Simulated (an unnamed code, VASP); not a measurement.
# SnTe in VASP and in the unnamed code

```xyz
2
Lattice="0.0000 3.5302 3.6903 3.5302 0.0000 3.6903 3.5302 3.5302 0.0000" Properties=species:S:1:pos:R:3 pbc="T T T"
Sn    0.0000    0.0000    0.0000
Te    1.7651    1.7651    1.8452
```

Change from the starting cell: epitaxial_xy strain -1.5%.

Alike in both runs: task single point; functional HSE06; k mesh 4 × 4 × 4; occupations fermi-dirac, width 0.02 eV; no spin polarisation.

|  | VASP | unnamed code |
| --- | --- | --- |
| version | VASP 6.6.1 | unnamed code |
| potentials or method | VASP PAW PBE potentials, release 64 (Sn_d, Te) | plane waves, PAW |
| plane-wave cutoff (eV) | 520 | 420 |
| valence electrons in the cell | 20 | 30 |

```tsv
	VASP	unnamed code	unnamed code less VASP
pressure (GPa)	-0.2	0.0	+0.14
traceless stress, the component that is largest in VASP (GPa)	-0.05	-0.05	+0.007
```

The functional is the same, so the differences come from potentials, cutoffs and numerics. VASP's potentials hold 20 valence electrons a cell and the unnamed code's 30, so a difference there can come from the potentials and not from the codes. The unnamed code's warnings: stress exchange threshold loose, stress scf threshold loose.

Neither program's run includes spin-orbit coupling.

Run times:

- unnamed code: 58 s of wall time on 4 threads of an Intel Xeon at 2.7 GHz, started by `dft run input.yaml --threads 4 --pin off --max-ram 4608MiB --backend cpu --events-out ev --progress --plain --runs-dir out`.

Each run was timed once on a host shared with other jobs, which can slow it. A run may also have computed things that aren't shown. The unnamed code was a development build. These times show the scale of the cost.
